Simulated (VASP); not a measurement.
# BN in VASP: single point with r2SCAN

Aim: the single point of BN with r2SCAN.

Everything below comes from runs of VASP 6.6.1. Logs are shortened: lines on timing, memory, paths and dates and some standing lists are left out, and cuts for length are marked.

## 1. The cell of the first run

The cell holds a slab with vacuum, 12 atoms: a = 2.544 Å, b = 4.206 Å, c = 19.140 Å, α = 90.00°, β = 90.00°, γ = 90.00°.

## 2. Single point, r2SCAN

POSCAR reads:

```
BN
1.0
    2.5436219135      0.0000000000      0.0000000000
    0.0000000000      4.2059889909      0.0000000000
    0.0000000000      0.0000000000     19.1400189746
B N
6 6
Direct
    0.5000000000      0.0248537424      0.3208953362
    1.0000000000      0.5248519525      0.3208899853
    1.0000000000     -0.1099313711      0.5000014242
    0.5000000000      0.3900686291      0.4999985604
    0.5000000000      0.0248497488      0.6791100216
    1.0000000000      0.5248515390      0.6791046713
    0.5000000000      0.6880128931      0.3208001309
    1.0000000000      0.1880160826      0.3208183783
    1.0000000000      0.5532011074      0.4999976624
    0.5000000000      0.0532011076      0.5000023228
    0.5000000000      0.6880138793      0.6791816304
    1.0000000000      0.1880106895      0.6791998761
```

INCAR.step1 reads:

```
PREC     = Accurate       # precision mode
ENCUT    = 580            # plane-wave cutoff, eV
ISMEAR   = 0              # smearing method
SIGMA    = 0.03           # smearing width, eV
LREAL    = False          # projectors in reciprocal space
LASPH    = True           # aspherical terms in the spheres
NELM     = 120            # most SCF steps
LDIPOL   = True         
IDIPOL   = 3            
DIPOL    = 0.5 0.5 0.500
NBANDS   = 36             # bands
GGA      = PE             # functional
ALGO     = Normal         # electronic algorithm
EDIFF    = 1E-5           # SCF threshold, eV
LWAVE    = True           # write WAVECAR
LCHARG   = False          # write CHGCAR
GGA_COMPAT= False        
NELMDL   = -8
```

INCAR.step2 reads:

```
PREC     = Accurate       # precision mode
ENCUT    = 580            # plane-wave cutoff, eV
EDIFF    = 1E-6           # SCF threshold, eV
ISMEAR   = 0              # smearing method
SIGMA    = 0.03           # smearing width, eV
LREAL    = False          # projectors in reciprocal space
LASPH    = True           # aspherical terms in the spheres
NELM     = 120            # most SCF steps
ALGO     = Normal         # electronic algorithm
ISIF     = 2              # what is computed and relaxed
LWAVE    = False          # write WAVECAR
LCHARG   = False          # write CHGCAR
LDIPOL   = True         
IDIPOL   = 3            
DIPOL    = 0.5 0.5 0.500
METAGGA  = R2SCAN         # meta-GGA
LMIXTAU  = True         
NBANDS   = 36             # bands
ISTART   = 1            
GGA_COMPAT= False
```

KPOINTS reads:

```
regular mesh
0
Gamma
  10 6 1
```

Potentials or basis: VASP PAW PBE potentials, release 64 (B, N).

Command:

```bash
$ cat potpaw_PBE.64/B/POTCAR potpaw_PBE.64/N/POTCAR > POTCAR
$ cp INCAR.step1 INCAR
$ mpirun -np 1 vasp_std > vasp.out
$ cp INCAR.step2 INCAR
$ mpirun -np 1 vasp_std > vasp.out
```

OUTCAR:

```text
PREC = Accurate
   ENCUT = 580
   EDIFF = 1E-6
   ISMEAR = 0
   LREAL = False
   LASPH = True
   NELM = 120
   ISIF = 2
   METAGGA = R2SCAN
   ISTART = 1

 ion  position               nearest neighbor table
   1  0.500  0.025  0.321-   7 1.42   8 1.45   8 1.45
   2  0.000  0.525  0.321-   8 1.42   7 1.45   7 1.45
   3  0.000  0.890  0.500-   9 1.42  10 1.45  10 1.45
   4  0.500  0.390  0.500-  10 1.42   9 1.45   9 1.45
   5  0.500  0.025  0.679-  11 1.42  12 1.45  12 1.45
   6  0.000  0.525  0.679-  12 1.42  11 1.45  11 1.45
   7  0.500  0.688  0.321-   1 1.42   2 1.45   2 1.45
   8  0.000  0.188  0.321-   2 1.42   1 1.45   1 1.45
   9  0.000  0.553  0.500-   3 1.42   4 1.45   4 1.45
  10  0.500  0.053  0.500-   4 1.42   3 1.45   3 1.45
  11  0.500  0.688  0.679-   5 1.42   6 1.45   6 1.45
  12  0.000  0.188  0.679-   6 1.42   5 1.45   5 1.45

  LATTYP: Found a simple orthorhombic cell.
 ALAT       =     2.5436219135
 B/A-ratio  =     1.6535433071
 C/A-ratio  =     7.5247106785

  Lattice vectors:

 A1 = (   2.5436219135,   0.0000000000,   0.0000000000)
 A2 = (   0.0000000000,   4.2059889909,   0.0000000000)
 A3 = (   0.0000000000,   0.0000000000,  19.1400189746)

Analysis of symmetry for initial positions (statically):
=====================================================================
 Subroutine PRICEL returns:
 Original cell was already a primitive cell.

 Routine SETGRP: Setting up the symmetry group for a
 simple orthorhombic supercell.

 Subroutine GETGRP returns: Found  4 space group operations
 (whereof  2 operations were pure point group operations)
 out of a pool of  8 trial point group operations.

The static configuration has the point symmetry C_1h.
 The point group associated with its full space group is C_2v.

Analysis of symmetry for dynamics (positions and initial velocities):
=====================================================================
 Subroutine PRICEL returns:
 Original cell was already a primitive cell.

 Routine SETGRP: Setting up the symmetry group for a
 simple orthorhombic supercell.

 Subroutine GETGRP returns: Found  4 space group operations
 (whereof  2 operations were pure point group operations)
 out of a pool of  8 trial point group operations.

The dynamic configuration has the point symmetry C_1h.
 The point group associated with its full space group is C_2v.

 Subroutine INISYM returns: Found  4 space group operations
 (whereof  2 operations are pure point group operations),
 and found     1 'primitive' translations

----------------------------------------------------------------------------------------

                                     Primitive cell

  volume of cell :     204.7685

  direct lattice vectors                    reciprocal lattice vectors
     2.543621913  0.000000000  0.000000000     0.393140189  0.000000000  0.000000000
     0.000000000  4.205988991  0.000000000     0.000000000  0.237756210  0.000000000
     0.000000000  0.000000000 19.140018975     0.000000000  0.000000000  0.052246552

  length of vectors
     2.543621913  4.205988991 19.140018975     0.393140189  0.237756210  0.052246552

  position of ions in fractional coordinates (direct lattice)
     0.500000000  0.024853742  0.320895336
     0.000000000  0.524851953  0.320889985
     0.000000000  0.890068629  0.500001424
     0.500000000  0.390068629  0.499998560
     0.500000000  0.024849749  0.679110022
     0.000000000  0.524851539  0.679104671
     0.500000000  0.688012893  0.320800131
     0.000000000  0.188016083  0.320818378
     0.000000000  0.553201107  0.499997662
     0.500000000  0.053201108  0.500002323
     0.500000000  0.688013879  0.679181630
     0.000000000  0.188010689  0.679199876

  ion indices of the primitive-cell ions
   primitive index   ion index
                 1           1
                 2           2
                 3           3
                 4           4
                 5           5
                 6           6
                 7           7
                 8           8
                 9           9
                10          10
                11          11
                12          12

----------------------------------------------------------------------------------------

 KPOINTS: regular mesh

Automatic generation of k-mesh.
 Grid dimensions read from file:
 generate k-points for:   10    6    1

 Generating k-lattice:

  Cartesian coordinates                     Fractional coordinates (reciprocal lattice)
     0.039314019  0.000000000  0.000000000     0.100000000  0.000000000  0.000000000
     0.000000000  0.039626035  0.000000000     0.000000000  0.166666667  0.000000000
     0.000000000  0.000000000  0.052246552     0.000000000  0.000000000  1.000000000

  Length of vectors
     0.039314019  0.039626035  0.052246552

  Shift w.r.t. Gamma in fractional coordinates (k-lattice)
     0.000000000  0.000000000  0.000000000

 Subroutine IBZKPT returns following result:
 ===========================================

 Found     24 irreducible k-points:

 Following reciprocal coordinates:
            Coordinates               Weight
  0.000000  0.000000  0.000000      1.000000
  0.100000  0.000000  0.000000      2.000000
  0.200000  0.000000  0.000000      2.000000
  0.300000  0.000000  0.000000      2.000000
  0.400000  0.000000  0.000000      2.000000
  0.500000  0.000000  0.000000      1.000000
[... 16 lines left out ...]
  0.400000  0.500000  0.000000      2.000000
  0.500000  0.500000  0.000000      1.000000
   k-points           NKPTS =     24   k-points in BZ     NKDIM =     24   number of bands    NBANDS=     36
   number of dos      NEDOS =    301   number of ions     NIONS =     12
   total plane-waves  NPLWV = 108000
   dimension x,y,z NGX =    20 NGY =   36 NGZ =  150
   dimension x,y,z NGXF=    40 NGYF=   72 NGZF=  300
   ions per type =               6   6
   NGX,Y,Z   is equivalent  to a cutoff of  13.07, 14.23, 13.03 a.u.
   NGXF,Y,Z  is equivalent  to a cutoff of  26.14, 28.46, 26.06 a.u.
 SYSTEM =  unknown system
   PREC   = accura    normal or accurate (medium, high low for compatibility)
   ISTART =      1    job   : 0-new  1-cont  2-samecut
   ICHARG =      0    charge: 1-file 2-atom 10-const
   ISPIN  =      1    spin polarized calculation?
   LNONCOLLINEAR =      F non collinear calculations
   LSORBIT =      F    spin-orbit coupling
   LASPH  =      T    aspherical Exc in radial PAW
   ENCUT  =  580.0 eV  42.63 Ry    6.53 a.u.   4.99  8.26 37.58*2*pi/ulx,y,z
   NELM   =    120;   NELMIN=  2; NELMDL=  0     # of ELM steps
   EDIFF  = 0.1E-05   stopping-criterion for ELM
   LREAL  =      F    real-space projection
   EDIFFG = 0.1E-04   stopping-criterion for IOM
   NSW    =      0    number of steps for IOM
   IBRION =     -1    ionic relax: 0-MD 1-quasi-New 2-CG
   NFREE  =      0    steps in history (QN), initial steepest desc. (CG)
   ISIF   =      2    stress and relaxation
   ISYM   =      2    0-nonsym 1-usesym 2-fastsym
   POTIM  = 0.5000    time-step for ionic-motion
   TEBEG  =    0.0;   TEEND  =   0.0 temperature during run
   PSTRESS=    0.0 pullay stress
   NELECT =      48.0000    total number of electrons
   NUPDOWN=      -1.0000    fix difference up-down
   EMIN   =  10.00;   EMAX   =-10.00  energy-range for DOS
   EFERMI =   0.00;   METHOD = LEGACY
   ISMEAR =     0;   SIGMA  =   0.03  broadening in eV -4-tet -1-fermi 0-gaus
   EFERMI_NEDOS =   21; number of points for ismear=-14 and -15
   IALGO  =     38    algorithm
   IMIX   =      4    mixing-type and parameters
     AMIX     =   0.40;   BMIX     =  1.00
     AMIX_MAG =   1.60;   BMIX_MAG =  1.00
  volume/ion in A,a.u.               =      17.06       115.15
  Fermi-wavevector in a.u.,A,eV,Ry     =   1.009410  1.907508 13.863090  1.018908
  Thomas-Fermi vector in A             =   2.142336
   LORBIT       =      0    0 simple, 1 ext, 2 COOP (PROOUT), +10 PAW based schemes
   METAGGA = R2SCAN    functional components
   LHFCALC =     F    Hartree Fock is set to
   AEXX    =    0.0000 exact exchange contribution
   IVDW    =     0    specifies the selected vdW correction
   LEPSILON=     F    determine dielectric tensor
   LRPA    =     F    only Hartree local field effects (RPA)
 non-spin polarized calculation
 Gauss-broadening in eV      SIGMA  =   0.03
  energy-cutoff  :      580.00
  volume of cell :      204.77
 maximum number of plane-waves:      6534
 NGX is ok and might be reduce to    20
   NGX =  9   NGY = 17   NGZ = 75

 number of electron      48.0000004 magnetization

 dipolmoment           0.000000      0.000000     -0.000000 electrons x Angstroem

 Free energy of the ion-electron system (eV)
  ---------------------------------------------------
  ext. energy  EPLUGINS =         0.00000000
  ---------------------------------------------------
  free energy    TOTEN  =      -115.42918878 eV

  energy without entropy =     -115.42918878  energy(sigma->0) =     -115.42918878

 E-fermi :  -1.5993     XC(G=0):  -5.9777

 val. band max:       -1.7335982111   @ k =   0.3000   0.0000   0.0000
 cond. band min:       3.2681047479   @ k =   0.5000   0.5000   0.0000
 fundamental gap:      5.0017029590
 Fermi energy:        -1.5992958900

 k-point     1 :       0.0000    0.0000    0.0000
  band No.  band energies     occupation
      1     -20.7053      2.00000
      2     -20.5775      2.00000
      3     -20.5282      2.00000
      4     -17.1726      2.00000
      5     -17.0820      2.00000
      6     -17.0741      2.00000
[... 28 lines left out ...]
     35       8.0742      0.00000
     36       8.4372      0.00000
[... 866 lines left out ...]
      6     -17.4322      2.00000
[... 28 lines left out ...]
     35       9.4467      0.00000
     36       9.4467      0.00000

------------------------ aborting loop because EDIFF is reached ----------------------------------------

 vacuum level on the upper side and lower side of the slab       (xc-potential included)        -0.052        -0.052

  FORCE on cell =-STRESS in cart. coord.  units (eV):
  Direction    XX          YY          ZZ          XY          YZ          ZX
  --------------------------------------------------------------------------------------
  -------------------------------------------------------------------------------------
  Total       -5.7407336     16.2253839     -0.0937552      0.0000000      0.0000000      0.0000000
  in kB      -44.9174322    126.9528660     -0.7335726      0.0000000      0.0000000      0.0000000
  external PRESSURE =      27.1006204 kB  Pullay stress =       0.0000000 kB

 VOLUME and BASIS-vectors are now :
 -----------------------------------------------------------------------------
  energy-cutoff  :      580.00
  volume of cell :      204.77
      direct lattice vectors                 reciprocal lattice vectors
     2.543621913  0.000000000  0.000000000     0.393140189  0.000000000  0.000000000
     0.000000000  4.205988991  0.000000000     0.000000000  0.237756210  0.000000000
     0.000000000  0.000000000 19.140018975     0.000000000  0.000000000  0.052246552

 POSITION                                       TOTAL-FORCE (eV/Angst)
 -----------------------------------------------------------------------------------
      1.27181      0.10453      6.14194         0.000000      0.004954      0.000372
      0.00000      2.20752      6.14184         0.000000      0.005660      0.000397
      0.00000      3.74362      9.57004         0.000000      0.005134     -0.000164
      1.27181      1.64062      9.56998         0.000000      0.005134      0.000164
      1.27181      0.10452     12.99818         0.000000      0.005660     -0.000397
      0.00000      2.20752     12.99808         0.000000      0.004954     -0.000372
      1.27181      2.89377      6.14012         0.000000     -0.004114      0.000182
      0.00000      0.79079      6.14047         0.000000     -0.005229     -0.001065
      0.00000      2.32676      9.56996         0.000000     -0.006405      0.000059
      1.27181      0.22376      9.57005         0.000000     -0.006405     -0.000059
      1.27181      2.89378     12.99955         0.000000     -0.005229      0.001065
      0.00000      0.79077     12.99990         0.000000     -0.004114     -0.000182
 -----------------------------------------------------------------------------------
    total drift:                                0.000000      0.000315     -0.000010

  FREE ENERGIE OF THE ION-ELECTRON SYSTEM (eV)
  ---------------------------------------------------
  free  energy   TOTEN  =      -115.4291887833 eV

  energy  without entropy=     -115.4291887833  energy(sigma->0) =     -115.42918878

 vacuum level on the upper side and lower side of the slab         4.195         4.195
```

Wall time 19 min (1 thread of Oxide Virtual Turin-like, shared host); peak memory 0.4 GiB.

What came out:

* Free energy: -115.4292 eV
* Largest force: 0.006 eV/Å
* Band gap on the k mesh: 5.00 eV

Forces in eV/Å, atoms in the order of the input:
```
B    0.000  0.005  0.000
B    0.000  0.006  0.000
B    0.000  0.005  0.000
B    0.000  0.005  0.000
B    0.000  0.006  0.000
B    0.000  0.005  0.000
N    0.000 -0.004  0.000
N    0.000 -0.005 -0.001
N    0.000 -0.006  0.000
N    0.000 -0.006  0.000
N    0.000 -0.005  0.001
N    0.000 -0.004  0.000
```

Levels at points of the mesh, in eV from the valence-band top:
```csv
k point,band 20,band 21,band 22,band 23,band 24,band 25,band 26,band 27,band 28,band 29
"(0.00, 0.00, 0.00)",-1.09,-1.09,-1.02,-0.73,-0.54,5.16,5.21,5.62,5.72,6.16
"(0.50, 0.00, 0.00)",-1.76,-1.34,-1.34,-1.00,-1.00,6.39,6.39,6.50,6.50,6.59
"(0.00, 0.50, 0.00)",-3.53,-3.53,-3.53,-3.24,-3.24,7.24,7.24,7.67,7.67,8.16
"(0.50, 0.50, 0.00)",-1.31,-1.08,-1.08,-0.98,-0.98,5.00,5.00,5.28,5.28,5.68
```

Caveat: the PAW data sets were made with another functional, which shifts forces and pressure a little.
